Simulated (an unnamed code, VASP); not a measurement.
One calculation of MoSeS, two programs

```
S Mo Se
1.0
     3.22484    0.00000    0.00000
    -1.61242    2.79279    0.00000
     0.00000    0.00000   24.52000
S Mo Se
1 1 1
Direct
  0.33333 0.66667 0.55271
  0.00000 0.00000 0.61402
  0.33333 0.66667 0.68283
```

Alike in both runs: task single point; functional PBEsol; dispersion D3(BJ); k mesh 12 × 12 × 1; occupations gaussian, width 0.04 eV; no spin polarisation.

```csv
,VASP,unnamed code
version,VASP 6.6.1,unnamed code
potentials or method,"VASP PAW PBE potentials, release 64 (S, Mo_sv, Se), cutoff 400 eV","scalar-relativistic, plane waves, PAW"
valence electrons in the cell,26,36
```

|  | VASP | unnamed code | unnamed code less VASP |
| --- | --- | --- | --- |
| gap on the k mesh at the Fermi level (eV) | 1.55 | 1.55 | -0.009 |
| least direct gap on the mesh (eV) | 1.62 | 1.61 | -0.002 |
| rms of the force components (eV/Å) | 0.079 | 0.084 | +0.0051 |

VASP's potentials were made for PBE, not for PBEsol. Atom by atom the forces differ by 0.021 eV/Å (rms over components). VASP's potentials hold 26 valence electrons a cell and the unnamed code's 36, so a difference there can come from the potentials and not from the codes.

How long it took:

- unnamed code: 2.5 s of wall time on 2 threads of an AMD EPYC 9R45 (Zen 5), started by `dft run input.yaml --threads 2 --pin off --max-ram 5120MiB --backend cpu --events-out ev --progress --plain --runs-dir out`.

Each time is that of a single run on a shared host, so it is rough. A run may also have computed things that aren't shown. The unnamed code was a development build.
